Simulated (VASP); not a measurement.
# Cr: single point with PBEsol

Crystal: Cr.

```
Cr
1.0
     2.36990    0.00000    0.00000
    -1.18495    2.05240    0.00000
     0.00000    0.00000    8.30908
Cr
4
Direct
  0.00000 0.00000 0.00000
  0.00000 0.00000 0.50000
  0.33333 0.66667 0.25000
  0.66667 0.33333 0.75000
```

This cell differs from its parent crystal: volume scaled by 0.88.

```json
{"Program": "VASP 6.6.1", "Task": "single point", "Functional": "PBEsol", "Potentials or basis": "VASP PAW PBE potentials, release 64 (Cr_pv)", "Cutoff": "520 eV", "k mesh": "16 × 16 × 4", "Occupations": "fermi-dirac, width 0.1 eV", "Spin": "no spin polarisation", "Dipole correction": "no", "Further INCAR settings": "ALGO = Normal; EDIFF = 1e-06; NBANDS = 32"}
```

```
Pressure               : 42.3 GPa
Band gap on the k mesh : zero (band 24 reaches 13.72 eV, above the bottom of band 25 at 12.27 eV)
```

Stress tensor (GPa, compression positive):
```
43.51  0.00  0.00
 0.00 43.51  0.00
 0.00  0.00 39.76
```

Levels at points of the mesh, in eV from the Fermi level:
```tsv
k point	band 20	band 21	band 22	band 23	band 24	band 25	band 26	band 27	band 28	band 29
(0.00, 0.00, 0.00)	-0.63	-0.63	-0.51	-0.51	-0.29	-0.29	-0.15	-0.15	0.28	1.36
(0.50, 0.00, 0.00)	-1.84	-0.74	-0.39	-0.27	1.07	1.07	2.32	2.92	2.93	3.29
(0.00, 0.00, 0.50)	-0.89	-0.53	-0.53	-0.53	-0.53	-0.28	-0.28	-0.28	-0.28	1.59
(0.50, 0.00, 0.50)	-1.96	0.01	0.01	0.31	0.31	0.93	0.93	2.33	2.33	3.47
```

Run time: 2.4 min on 1 thread of Intel Xeon 6975P-C, with other jobs on the host, peak memory 0.21 GiB.

Caveat: the PAW data sets were made with another functional, which shifts forces and pressure a little; the run has no spin polarisation. Spin polarisation is off, so any magnetic state and its effect on volume and gap are missing.
